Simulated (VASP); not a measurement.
PtS2, 6 atoms in the cell. The cell holds a slab with vacuum, 6 atoms: a = 3.428 Å, b = 3.428 Å, c = 23.169 Å, α = 90.00°, β = 90.00°, γ = 120.00°. 

| Quantity | Value |
| --- | --- |
| Program | VASP 6.6.1 |
| Task | single point |
| Functional | PBE |
| Dispersion | D3(BJ) |
| Potentials or basis | VASP PAW PBE potentials, release 64 (Pt, S) |
| Cutoff | 400 eV |
| k mesh | 12 × 12 × 1 |
| Occupations | gaussian, width 0.1 eV |
| Spin | no spin polarisation |
| Dipole correction | yes |
| Further INCAR settings | ALGO = Normal; EDIFF = 1e-06; NBANDS = 31; NELMDL = -8 |

Potentials or basis: VASP PAW PBE potentials, release 64 (Pt, S).

Launch:

```bash
$ cat potpaw_PBE.64/Pt/POTCAR potpaw_PBE.64/S/POTCAR > POTCAR
$ mpirun -np 1 vasp_std > vasp.out
```

Hardware: 1 thread of Intel Xeon 6975P-C (shared host).

Question: Estimate the wall time of this run.

Answer: It took 4.5 min on 1 thread of Intel Xeon 6975P-C (shared host), peak memory 0.39 GiB. Counts: scf iterations 20, k points 43.
